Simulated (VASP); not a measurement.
A run of VASP 6.6.1 is set up as follows.

INCAR

```
PREC = Accurate ; ENCUT = 520
EDIFF = 1E-6 ; ISMEAR = 0
SIGMA = 0.1 ; LREAL = False
LASPH = True ; NELM = 80
ALGO = Normal ; ISIF = 2
LWAVE = False ; LCHARG = False
GGA = PE ; NBANDS = 30
```

Contents of KPOINTS:

```
Automatic mesh
0
Gamma
  12 12 6
```

File POSCAR:

```
La2SbAs3
1.0
    4.7089912517      0.0000000000      0.0000000000
   -2.3544956258      4.0781060502      0.0000000000
    0.0000000000      0.0000000000      8.2058724150
La Sb As
2 1 3
Direct
    0.6666666667      0.3333333333      0.2643181581
    0.6666666667      0.3333333333      0.7356818419
    0.0000000000      0.0000000000      0.0000000000
    0.0000000000      0.0000000000      0.5000000000
    0.3333333333      0.6666666667      0.0000000000
    0.3333333333      0.6666666667      0.5000000000
```

Potentials or basis: VASP PAW PBE potentials, release 64 (La, Sb, As).

Run with:

```bash
$ cat potpaw_PBE.64/La/POTCAR potpaw_PBE.64/Sb/POTCAR potpaw_PBE.64/As/POTCAR > POTCAR
$ mpirun -np 1 vasp_std > vasp.out
```

(1) Estimate the band gap on the k mesh.

(2) Predict the largest force.

(3) Estimate the pressure.

Results:

(1) zero (bands 21 and 22 overlap by 2.12 eV).

(2) 0.007 eV/Å.

(3) 0.0 GPa.

Caveat: spin-orbit coupling is left out, which moves the levels of the heavy elements.

Cost: the PBE single point behind this (6 atoms in its input) took 6.9 min of wall time on one MPI rank of Intel Xeon Platinum 8488C (Sapphire Rapids). The host was shared with other jobs, which can slow a run.
